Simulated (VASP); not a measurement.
# ZnS (P6_3mc) in VASP: settings compared

The runs below take ZnS through single point, with PBE-based screened hybrid with 25 % exact exchange, HSE06, PBE0.

All numbers are computed with VASP 6.6.1; they aren't measurements. Logs are shortened: lines on timing, memory, paths and dates and some standing lists are left out, and cuts for length are marked.

### Step 1. The cell of the first run

Symmetry: P6_3mc, No. 186, hexagonal system. The conventional cell has a = 3.811 Å, b = 3.811 Å, c = 6.234 Å, α = 90.00°, β = 90.00°, γ = 120.00°. Within 3.1 Å of Zn (site symmetry 3m) lie 4 S at 2.31 to 2.40 Å. Within 3.1 Å of S (site symmetry 3m) lie 4 Zn at 2.31 to 2.40 Å.

### Step 2. Single point, PBE-based screened hybrid with 25 % exact exchange

POSCAR reads:

```
ZnS
1.0
    3.8110000000      0.0000000000      0.0000000000
   -1.9055000000      3.3004228138      0.0000000000
    0.0000000000      0.0000000000      6.2340000000
Zn S
2 2
Direct
    0.6666666667      0.3333333333      0.5000000000
    0.3333333333      0.6666666667      0.0000000000
    0.6666666667      0.3333333333      0.8850000000
    0.3333333333      0.6666666667      0.3850000000
```

INCAR.step1 reads:

```
SYSTEM = ZnS
PREC     = Accurate       ! precision mode
ENCUT    = 520            ! plane-wave cutoff, eV
EDIFF    = 1E-5           ! SCF threshold, eV
ISMEAR   = -1             ! smearing method
SIGMA    = 0.05           ! smearing width, eV
LREAL    = .FALSE.        ! projectors in reciprocal space
LASPH    = .TRUE.         ! aspherical terms in the spheres
NELM     = 80             ! most SCF steps
ALGO     = Normal         ! electronic algorithm
ISIF     = 2              ! what is computed and relaxed
LWAVE    = .TRUE.         ! write WAVECAR
LCHARG   = .FALSE.        ! write CHGCAR
NBANDS   = 26             ! bands
GGA      = PE             ! functional
```

INCAR.step2 reads:

```
SYSTEM = ZnS
PREC     = Accurate       ! precision mode
ENCUT    = 520            ! plane-wave cutoff, eV
EDIFF    = 1E-6           ! SCF threshold, eV
ISMEAR   = -1             ! smearing method
SIGMA    = 0.05           ! smearing width, eV
LREAL    = .FALSE.        ! projectors in reciprocal space
LASPH    = .TRUE.         ! aspherical terms in the spheres
NELM     = 80             ! most SCF steps
ALGO     = Normal         ! electronic algorithm
ISIF     = 2              ! what is computed and relaxed
LWAVE    = .FALSE.        ! write WAVECAR
LCHARG   = .FALSE.        ! write CHGCAR
GGA      = PE             ! functional
LHFCALC  = .TRUE.         ! exact exchange
AEXX     = 0.25           ! exact-exchange fraction
HFSCREEN = 0.3            ! screening, 1/A
PRECFOCK = Normal       
NBANDS   = 26             ! bands
ISTART   = 1
```

KPOINTS reads:

```
regular mesh
0
G
  5 5 3
  0 0 0
```

Potentials or basis: VASP PAW PBE potentials, release 64 (Zn, S).

Launch:

```console
> cat potpaw_PBE.64/Zn/POTCAR potpaw_PBE.64/S/POTCAR > POTCAR
> cp INCAR.step1 INCAR
> mpirun -np 1 vasp_std > vasp.out
> cp INCAR.step2 INCAR
> mpirun -np 1 vasp_std > vasp.out
```

OUTCAR:

```text
SYSTEM = ZnS
   PREC = Accurate
   ENCUT = 520
   EDIFF = 1E-6
   ISMEAR = -1
   LREAL = .FALSE.
   LASPH = .TRUE.
   NELM = 80
   ISIF = 2
   GGA = PE
   LHFCALC = .TRUE.
   AEXX = 0.25
   HFSCREEN = 0.3
   PRECFOCK = Normal
   ISTART = 1

 ion  position               nearest neighbor table
   1  0.667  0.333  0.500-   4 2.31   4 2.31   4 2.31   3 2.40
   2  0.333  0.667  0.000-   3 2.31   3 2.31   3 2.31   4 2.40
   3  0.667  0.333  0.885-   2 2.31   2 2.31   2 2.31   1 2.40
   4  0.333  0.667  0.385-   1 2.31   1 2.31   1 2.31   2 2.40

  LATTYP: Found a hexagonal cell.
 ALAT       =     3.8110000000
 C/A-ratio  =     1.6357911309

  Lattice vectors:

 A1 = (   3.8110000000,   0.0000000000,   0.0000000000)
 A2 = (  -1.9055000000,   3.3004228138,   0.0000000000)
 A3 = (   0.0000000000,   0.0000000000,   6.2340000000)

Analysis of symmetry for initial positions (statically):
=====================================================================
 Subroutine PRICEL returns:
 Original cell was already a primitive cell.

 Routine SETGRP: Setting up the symmetry group for a
 hexagonal supercell.

 Subroutine GETGRP returns: Found 12 space group operations
 (whereof  6 operations were pure point group operations)
 out of a pool of 24 trial point group operations.

The static configuration has the point symmetry C_3v.
 The point group associated with its full space group is C_6v.

Analysis of symmetry for dynamics (positions and initial velocities):
=====================================================================
 Subroutine PRICEL returns:
 Original cell was already a primitive cell.

 Routine SETGRP: Setting up the symmetry group for a
 hexagonal supercell.

 Subroutine GETGRP returns: Found 12 space group operations
 (whereof  6 operations were pure point group operations)
 out of a pool of 24 trial point group operations.

The dynamic configuration has the point symmetry C_3v.
 The point group associated with its full space group is C_6v.

 Subroutine INISYM returns: Found 12 space group operations
 (whereof  6 operations are pure point group operations),
 and found     1 'primitive' translations

----------------------------------------------------------------------------------------

                                     Primitive cell

  volume of cell :      78.4107

  direct lattice vectors                    reciprocal lattice vectors
     3.811000000  0.000000000  0.000000000     0.262398321  0.151495741  0.000000000
    -1.905500000  3.300422814  0.000000000     0.000000000  0.302991482  0.000000000
     0.000000000  0.000000000  6.234000000     0.000000000  0.000000000  0.160410651

  length of vectors
     3.811000000  3.811000000  6.234000000     0.302991482  0.302991482  0.160410651

  position of ions in fractional coordinates (direct lattice)
     0.666666667  0.333333333  0.500000000
     0.333333333  0.666666667  0.000000000
     0.666666667  0.333333333  0.885000000
     0.333333333  0.666666667  0.385000000

  ion indices of the primitive-cell ions
   primitive index   ion index
                 1           1
                 2           2
                 3           3
                 4           4

----------------------------------------------------------------------------------------

 KPOINTS: regular mesh

Automatic generation of k-mesh.
 Grid dimensions read from file:
 generate k-points for:    5    5    3

 Generating k-lattice:

  Cartesian coordinates                     Fractional coordinates (reciprocal lattice)
     0.052479664  0.030299148  0.000000000     0.200000000  0.000000000  0.000000000
     0.000000000  0.060598296  0.000000000     0.000000000  0.200000000  0.000000000
     0.000000000  0.000000000  0.053470217     0.000000000  0.000000000  0.333333333

  Length of vectors
     0.060598296  0.060598296  0.053470217

  Shift w.r.t. Gamma in fractional coordinates (k-lattice)
     0.000000000  0.000000000  0.000000000

 Subroutine IBZKPT returns following result:
 ===========================================

 Found     10 irreducible k-points:

 Following reciprocal coordinates:
            Coordinates               Weight
  0.000000  0.000000  0.000000      1.000000
  0.200000  0.000000  0.000000      6.000000
  0.400000  0.000000  0.000000      6.000000
  0.200000  0.200000  0.000000      6.000000
  0.400000  0.200000  0.000000      6.000000
  0.000000  0.000000  0.333333      2.000000
  0.200000  0.000000  0.333333     12.000000
  0.400000  0.000000  0.333333     12.000000
  0.200000  0.200000  0.333333     12.000000
  0.400000  0.200000  0.333333     12.000000
   k-points           NKPTS =     10   k-points in BZ     NKDIM =     75   number of bands    NBANDS=     26
   number of dos      NEDOS =    301   number of ions     NIONS =      4
   total plane-waves  NPLWV =  37632
   dimension x,y,z NGX =    28 NGY =   28 NGZ =   48
   dimension x,y,z NGXF=    56 NGYF=   56 NGZF=   96
   ions per type =               2   2
   NGX,Y,Z   is equivalent  to a cutoff of  12.21, 12.21, 12.80 a.u.
   NGXF,Y,Z  is equivalent  to a cutoff of  24.43, 24.43, 25.60 a.u.
 SYSTEM =  ZnS
   PREC   = accura    normal or accurate (medium, high low for compatibility)
   ISTART =      1    job   : 0-new  1-cont  2-samecut
   ICHARG =      0    charge: 1-file 2-atom 10-const
   ISPIN  =      1    spin polarized calculation?
   LNONCOLLINEAR =      F non collinear calculations
   LSORBIT =      F    spin-orbit coupling
   LASPH  =      T    aspherical Exc in radial PAW
   ENCUT  =  520.0 eV  38.22 Ry    6.18 a.u.   7.09  7.09 11.59*2*pi/ulx,y,z
   NELM   =     80;   NELMIN=  2; NELMDL=  0     # of ELM steps
   EDIFF  = 0.1E-05   stopping-criterion for ELM
   LREAL  =      F    real-space projection
   EDIFFG = 0.1E-04   stopping-criterion for IOM
   NSW    =      0    number of steps for IOM
   IBRION =     -1    ionic relax: 0-MD 1-quasi-New 2-CG
   NFREE  =      0    steps in history (QN), initial steepest desc. (CG)
   ISIF   =      2    stress and relaxation
   ISYM   =      3    0-nonsym 1-usesym 2-fastsym
   POTIM  = 0.5000    time-step for ionic-motion
   TEBEG  =    0.0;   TEEND  =   0.0 temperature during run
   PSTRESS=    0.0 pullay stress
   NELECT =      36.0000    total number of electrons
   NUPDOWN=      -1.0000    fix difference up-down
   EMIN   =  10.00;   EMAX   =-10.00  energy-range for DOS
   EFERMI =   0.00;   METHOD = LEGACY
   ISMEAR =    -1;   SIGMA  =   0.05  broadening in eV -4-tet -1-fermi 0-gaus
   EFERMI_NEDOS =   21; number of points for ismear=-14 and -15
   IALGO  =     38    algorithm
   IMIX   =      1    mixing-type and parameters
     AMIX     =   0.40;   BMIX     =  1.00
     AMIX_MAG =   1.60;   BMIX_MAG =  1.00
  volume/ion in A,a.u.               =      19.60       132.29
  Fermi-wavevector in a.u.,A,eV,Ry     =   1.262943  2.386617 21.701647  1.595026
  Thomas-Fermi vector in A             =   2.396326
   LORBIT       =      0    0 simple, 1 ext, 2 COOP (PROOUT), +10 PAW based schemes
   GGA     = PE    functional components
   LHFCALC =     T    Hartree Fock is set to
   PRECFOCK=normal    Normal, Fast or Accurate (Low or Medium for compatibility)
   ENCUT4O =  -1.0   cutoff for four orbital integrals eV
   NKREDX  =     1    reduce k-point grid by
   NKREDY  =     1    reduce k-point grid by
   NKREDZ  =     1    reduce k-point grid by
   AEXX    =    0.2500 exact exchange contribution
   HFSCREEN=    0.3000 screening length (either q_TF or 0.3 A-1)
   HFSCREENC=   0.3000 screening length for correlation (either q_TF or 0.3 A-1)
   ENCUTFOCK=  -1.0 apply spherical cutoff to Coloumb kernel
   IVDW    =     0    specifies the selected vdW correction
   LEPSILON=     F    determine dielectric tensor
   LRPA    =     F    only Hartree local field effects (RPA)
 non-spin polarized calculation
  energy-cutoff  :      520.00
  volume of cell :       78.41
 maximum number of plane-waves:      2121
  NGX = 24; NGY = 24; NGZ = 36

 number of electron      35.9999977 magnetization

 Free energy of the ion-electron system (eV)
  ---------------------------------------------------
  ext. energy  EPLUGINS =         0.00000000
  ---------------------------------------------------
  free energy    TOTEN  =       -16.25944957 eV

  energy without entropy =      -16.25944957  energy(sigma->0) =      -16.25944957

 E-fermi :   2.6690     XC(G=0):  -8.1290

 val. band max:        1.5732261818   @ k =   0.0000   0.0000   0.0000
 cond. band min:       4.8257383796   @ k =   0.0000   0.0000   0.0000
 fundamental gap:      3.2525121979
 Fermi energy:         2.6689816804

 k-point     1 :       0.0000    0.0000    0.0000
  band No.  band energies     occupation
      1     -12.7390      2.00000
      2     -11.7618      2.00000
      3      -6.2481      2.00000
      4      -6.2481      2.00000
      5      -6.1948      2.00000
      6      -6.1847      2.00000
[... 18 lines left out ...]
     25      10.2964      0.00000
     26      12.0312      0.00000

 k-point     2 :       0.2000    0.0000    0.0000
  band No.  band energies     occupation
      1     -12.4598      2.00000
      2     -11.6132      2.00000
      3      -6.2243      2.00000
      4      -6.1947      2.00000
      5      -6.1562      2.00000
      6      -6.1179      2.00000
[... 18 lines left out ...]
     25      10.6514      0.00000
     26      11.5214      0.00000

 k-point     3 :       0.4000    0.0000    0.0000
  band No.  band energies     occupation
      1     -11.8854      2.00000
      2     -11.4206      2.00000
      3      -6.1696      2.00000
      4      -6.1279      2.00000
      5      -6.0041      2.00000
      6      -5.9945      2.00000
[... 166 lines left out ...]
 k-point     9 :       0.2000    0.2000    0.3333
  band No.  band energies     occupation
      1     -11.8778      2.00000
      2     -11.5886      2.00000
      3      -6.1348      2.00000
      4      -6.1188      2.00000
      5      -6.0682      2.00000
      6      -6.0624      2.00000
[... 18 lines left out ...]
     25      10.6648      0.00000
     26      12.0144      0.00000

 k-point    10 :       0.4000    0.2000    0.3333
  band No.  band energies     occupation
      1     -11.5716      2.00000
      2     -11.4646      2.00000
      3      -6.1205      2.00000
      4      -6.0767      2.00000
      5      -6.0403      2.00000
      6      -6.0013      2.00000
[... 18 lines left out ...]
     25      12.1625      0.00000
     26      12.6625      0.00000

------------------------ aborting loop because EDIFF is reached ----------------------------------------

  FORCE on cell =-STRESS in cart. coord.  units (eV):
  Direction    XX          YY          ZZ          XY          YZ          ZX
  --------------------------------------------------------------------------------------
  -------------------------------------------------------------------------------------
  Total        1.2902621      1.2902621      0.1640621      0.0000000      0.0000000      0.0000000
  in kB       26.3641141     26.3641141      3.3523054      0.0000000      0.0000000      0.0000000
  external PRESSURE =      18.6935112 kB  Pullay stress =       0.0000000 kB

 VOLUME and BASIS-vectors are now :
 -----------------------------------------------------------------------------
  energy-cutoff  :      520.00
  volume of cell :       78.41
      direct lattice vectors                 reciprocal lattice vectors
     3.811000000  0.000000000  0.000000000     0.262398321  0.151495741  0.000000000
    -1.905500000  3.300422814  0.000000000     0.000000000  0.302991482  0.000000000
     0.000000000  0.000000000  6.234000000     0.000000000  0.000000000  0.160410651

 POSITION                                       TOTAL-FORCE (eV/Angst)
 -----------------------------------------------------------------------------------
      1.90550      1.10014      3.11700        -0.000000     -0.000000      0.330351
     -0.00000      2.20028      0.00000         0.000000     -0.000000      0.330351
      1.90550      1.10014      5.51709        -0.000000      0.000000     -0.330351
     -0.00000      2.20028      2.40009        -0.000000     -0.000000     -0.330351
 -----------------------------------------------------------------------------------
    total drift:                               -0.000000     -0.000001      0.000073

  FREE ENERGIE OF THE ION-ELECTRON SYSTEM (eV)
  ---------------------------------------------------
  free  energy   TOTEN  =       -16.2594495749 eV

  energy  without entropy=      -16.2594495749  energy(sigma->0) =      -16.25944957
```

It took 72 min on 1 thread of Intel Xeon Platinum 8375C at 2.90GHz (Ice Lake), shared host; peak memory 0.32 GiB.

What came out:

```yaml
Free_energy: -16.2594 eV
Pressure: 1.9 GPa
Largest_force: 0.330 eV/Å
Band_gap_on_the_k_mesh: 3.25 eV
```

Forces on the atoms (eV/Å):
```
Zn   0.000  0.000  0.330
Zn   0.000  0.000  0.330
S    0.000  0.000 -0.330
S    0.000  0.000 -0.330
```

Levels at points of the mesh, in eV from the valence-band top:
```tsv
k point	band 14	band 15	band 16	band 17	band 18	band 19	band 20	band 21	band 22	band 23
(0.00, 0.00, 0.00)	-0.93	-0.93	-0.03	-0.03	0.00	3.25	4.00	7.33	7.33	7.66
```

Caveat: the PAW data sets were made with another functional, which shifts forces and pressure a little.

### Step 3. Single point, HSE06

POSCAR is that of step 2.

INCAR.step1 reads:

```
SYSTEM = ZnS
PREC     = Accurate       ! precision mode
ENCUT    = 520            ! plane-wave cutoff, eV
EDIFF    = 1E-5           ! SCF threshold, eV
ISMEAR   = 0              ! smearing method
SIGMA    = 0.01           ! smearing width, eV
LREAL    = .False.        ! projectors in reciprocal space
LASPH    = .True.         ! aspherical terms in the spheres
NELM     = 60             ! most SCF steps
ALGO     = Normal         ! electronic algorithm
ISIF     = 2              ! what is computed and relaxed
LWAVE    = .True.         ! write WAVECAR
LCHARG   = .False.        ! write CHGCAR
NBANDS   = 26             ! bands
GGA      = PE             ! functional
KPAR     = 4
```

INCAR.step2 reads:

```
SYSTEM = ZnS
PREC     = Accurate       ! precision mode
ENCUT    = 520            ! plane-wave cutoff, eV
EDIFF    = 1E-7           ! SCF threshold, eV
ISMEAR   = 0              ! smearing method
SIGMA    = 0.01           ! smearing width, eV
LREAL    = .False.        ! projectors in reciprocal space
LASPH    = .True.         ! aspherical terms in the spheres
NELM     = 60             ! most SCF steps
ALGO     = Normal         ! electronic algorithm
ISIF     = 2              ! what is computed and relaxed
LWAVE    = .False.        ! write WAVECAR
LCHARG   = .False.        ! write CHGCAR
GGA      = PE             ! functional
LHFCALC  = .True.         ! exact exchange
HFSCREEN = 0.2079         ! screening, 1/A
PRECFOCK = Normal       
NBANDS   = 26             ! bands
ISTART   = 1            
KPAR     = 4
```

KPOINTS reads:

```
regular mesh
0
Gamma
  6 6 4
  0 0 0
```

Potentials or basis: VASP PAW PBE potentials, release 64 (Zn, S).

Launch:

```console
> cat potpaw_PBE.64/Zn/POTCAR potpaw_PBE.64/S/POTCAR > POTCAR
> cp INCAR.step1 INCAR
> mpirun -np 4 vasp_std > vasp.out
> cp INCAR.step2 INCAR
> mpirun -np 4 vasp_std > vasp.out
```

It took 40 min on 4 MPI ranks of Intel Xeon 6975P-C (Granite Rapids), shared host; peak memory 0.34 GiB.

It converged, with:

```yaml
Free_energy: -16.7138 eV
Pressure: 1.7 GPa
Largest_force: 0.328 eV/Å
Band_gap_on_the_k_mesh: 3.46 eV
```

Forces on the atoms (eV/Å):
```
Zn   0.000  0.000  0.328
Zn   0.000  0.000  0.328
S    0.000  0.000 -0.328
S    0.000  0.000 -0.328
```

Stress tensor (GPa, compression positive):
```
2.45 0.00 0.00
0.00 2.45 0.00
0.00 0.00 0.20
```

Levels at points of the mesh, in eV from the valence-band top:
```
           k point  band 16  band 17  band 18  band 19  band 20  band 21
(0.00, 0.00, 0.00)    -0.03    -0.03     0.00     3.46     4.21     7.56
(0.50, 0.00, 0.00)    -2.40    -1.67    -1.05     4.71     5.54     6.23
(0.00, 0.00, 0.50)    -0.50    -0.50    -0.50     4.77     4.77     8.00
(0.50, 0.00, 0.50)    -1.78    -1.63    -1.63     4.73     4.73     6.32
```

Caveat: the PAW data sets were made with another functional, which shifts forces and pressure a little.

(Part 1 of 2 ends here.)
